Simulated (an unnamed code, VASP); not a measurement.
Si7Ge: VASP beside the unnamed code

Contents of POSCAR:

```
Si7Ge
1.0
    0.0000000000     -5.4679684317      0.0000000000
    0.0000000000      0.0000000000     -5.4679684317
   10.9359368634     -2.1871873727      0.0000000000
Si Ge
14 2
Direct
    0.7223230902      0.7475692418      0.0631153791
    0.5223230902      0.7475692418      0.5631153791
    0.1252400000      0.5000000000      0.9369000000
    0.3252400000      0.5000000000      0.4369000000
    0.4252400000      0.0000000000      0.1869000000
    0.2252400000      0.0000000000      0.6869000000
   -0.0747600000      0.5000000000      0.1869000000
   -0.2747600000      0.5000000000      0.6869000000
    0.6232953934      0.2524307582      0.3106846209
    0.4232953934      0.2524307582      0.8106846209
    0.1281569098      0.7475692418      0.3106846209
   -0.0718430902      0.7475692418      0.8106846209
    0.2271846066      0.2524307582      0.0631153791
    0.0271846066      0.2524307582      0.5631153791
   -0.3747600000      0.0000000000      0.9369000000
   -0.1747600000      0.0000000000      0.4369000000
```

INCAR.step1

```
ALGO = Normal ; EDIFF = 1E-4
ENCUT = 520 ; GGA = PE
ISMEAR = 0 ; KPAR = 4
LASPH = True ; LCHARG = False
LREAL = Auto ; LWAVE = True
NBANDS = 56 ; NELM = 60
PREC = Accurate ; SIGMA = 0.05
```

File INCAR.step2:

```
ALGO = Normal ; EDIFF = 1E-6
ENCUT = 520 ; ISIF = 2
ISMEAR = 0 ; ISTART = 1
KPAR = 4 ; LASPH = True
LCHARG = False ; LMIXTAU = True
LREAL = Auto ; LWAVE = False
METAGGA = R2SCAN ; NBANDS = 56
NELM = 60 ; PREC = Accurate
SIGMA = 0.05
```

File KPOINTS:

```
k-points
0
Gamma
  6 6 3
```

Input for the unnamed code:

```yaml
crystal:
  lattice:
    - [0.0, -5.4679684317, 0.0]
    - [0.0, 0.0, -5.4679684317]
    - [10.9359368634, -2.1871873727, 0.0]
  atoms:
    - { symbol: Si, position: [0.7223230902, 0.7475692418, 0.0631153791] }
    - { symbol: Si, position: [0.5223230902, 0.7475692418, 0.5631153791] }
    - { symbol: Si, position: [0.12524, 0.5, 0.9369] }
    - { symbol: Si, position: [0.32524, 0.5, 0.4369] }
    - { symbol: Si, position: [0.42524, 0.0, 0.1869] }
    - { symbol: Si, position: [0.22524, 0.0, 0.6869] }
    - { symbol: Si, position: [-0.07476, 0.5, 0.1869] }
    - { symbol: Si, position: [-0.27476, 0.5, 0.6869] }
    - { symbol: Si, position: [0.6232953934, 0.2524307582, 0.3106846209] }
    - { symbol: Si, position: [0.4232953934, 0.2524307582, 0.8106846209] }
    - { symbol: Si, position: [0.1281569098, 0.7475692418, 0.3106846209] }
    - { symbol: Si, position: [-0.0718430902, 0.7475692418, 0.8106846209] }
    - { symbol: Si, position: [0.2271846066, 0.2524307582, 0.0631153791] }
    - { symbol: Si, position: [0.0271846066, 0.2524307582, 0.5631153791] }
    - { symbol: Ge, position: [-0.37476, 0.0, 0.9369] }
    - { symbol: Ge, position: [-0.17476, 0.0, 0.4369] }
basis:
  ecutwfc: 500
kpoints:
  mp_grid: { grid: [6, 6, 3] }
hamiltonian:
  xc: r2scan
scf:
  occupations: { method: gaussian, width: 0.05 }
output:
  forces: true
  stress: true
  eigenvalues: true
  write_density: true
  write_potential: true
  elf: true
  volumetric_format: npy
```

Alike in both runs: task single point; functional r2SCAN; k mesh 6 × 6 × 3; occupations gaussian, width 0.05 eV; no spin polarisation.

```csv
,VASP,unnamed code
version,VASP 6.6.1,unnamed code
potentials or method,"VASP PAW PBE potentials, release 64 (Si, Ge_d)","scalar-relativistic, plane waves, PAW"
plane-wave cutoff (eV),520,500
valence electrons in the cell,84,84
```

|  | VASP | unnamed code | unnamed code less VASP |
| --- | --- | --- | --- |
| gap on the k mesh at the Fermi level (eV) | none | none | - |
| pressure (GPa) | 2.4 | 2.5 | +0.17 |
| traceless stress, the component that is largest in VASP (GPa) | 4.81 | 4.80 | -0.018 |
| rms of the force components (eV/Å) | 0.799 | 0.799 | -0.0007 |

VASP's potentials were made for PBE, not for r2SCAN. Atom by atom the forces differ by 0.008 eV/Å (rms over components). A gap of «none» marks a metal or a gap that the smearing closes.

Cost of the runs:

|  | VASP | unnamed code |
| --- | --- | --- |
| wall time | not given | 63 s |
| run on | 4 cores (one MPI rank each) | 2 threads |
| processor | virtual AMD Turin | Intel Xeon 6975P-C (Granite Rapids) |
| launch command | `mpirun -np 4 vasp_std > vasp.out` | `dft run input.yaml --threads 2 --pin off --max-ram 5120MiB --backend cpu --events-out ev --progress --plain --runs-dir out` |

Each time is that of a single run on a shared host, so it is rough. A time includes anything else that the run computed. The unnamed code was a development build.
